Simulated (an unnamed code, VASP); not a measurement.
One calculation of C, two programs

```
C
1.0
     2.78871    0.00000    0.00000
    -1.39436    1.85487    0.00000
     0.00000    0.00000   23.92229
C
4
Direct
  0.00000 0.00000 0.57116
  0.00000 0.00000 0.42884
  0.33333 0.66667 0.42882
  0.66667 0.33333 0.57118
```

Change from the starting cell: strain +0.1312 x Voigt [1, -1, 0, 0, 0, 0], atoms carried along.

Alike in both runs: task single point; functional PBE; dispersion D3(BJ); k mesh 24 × 24 × 2; occupations gaussian, width 0.15 eV; no spin polarisation.

|  | VASP | unnamed code |
| --- | --- | --- |
| version | VASP 6.6.1 | unnamed code |
| potentials or method | VASP PAW PBE potentials, release 64 (C) | scalar-relativistic, plane waves, PAW |
| plane-wave cutoff (eV) | 600 | 420 |
| valence electrons in the cell | 16 | 16 |

VASP gave:

- gap on the k mesh at the Fermi level (eV): 0.24
- least direct gap on the mesh (eV): 0.30
- rms of the force components (eV/Å): 3.583

Problem. Estimate the unnamed code's values.

Solution. gap on the k mesh at the Fermi level (eV): 0.24; least direct gap on the mesh (eV): 0.31; rms of the force components (eV/Å): 3.553.

Atom by atom the forces differ by 0.031 eV/Å (rms over components). The unnamed code's warnings: xc potential rough in thin density.

Run times:

|  | VASP | unnamed code |
| --- | --- | --- |
| wall time | not given | 16 s |
| run on | 1 core | 1 thread |
| processor | Intel Xeon 6975P-C (Granite Rapids) | Intel Xeon 6975P-C (Granite Rapids) |
| launch command | `mpirun -np 1 vasp_std > vasp.out` | `dft run input.yaml --threads 1 --pin off --max-ram 2560MiB --backend cpu --events-out ev --progress --plain --runs-dir out` |

Each run was timed once on a host shared with other jobs, which can slow it. A run may also have computed things that aren't shown. The unnamed code was a development build. These times show the scale of the cost.
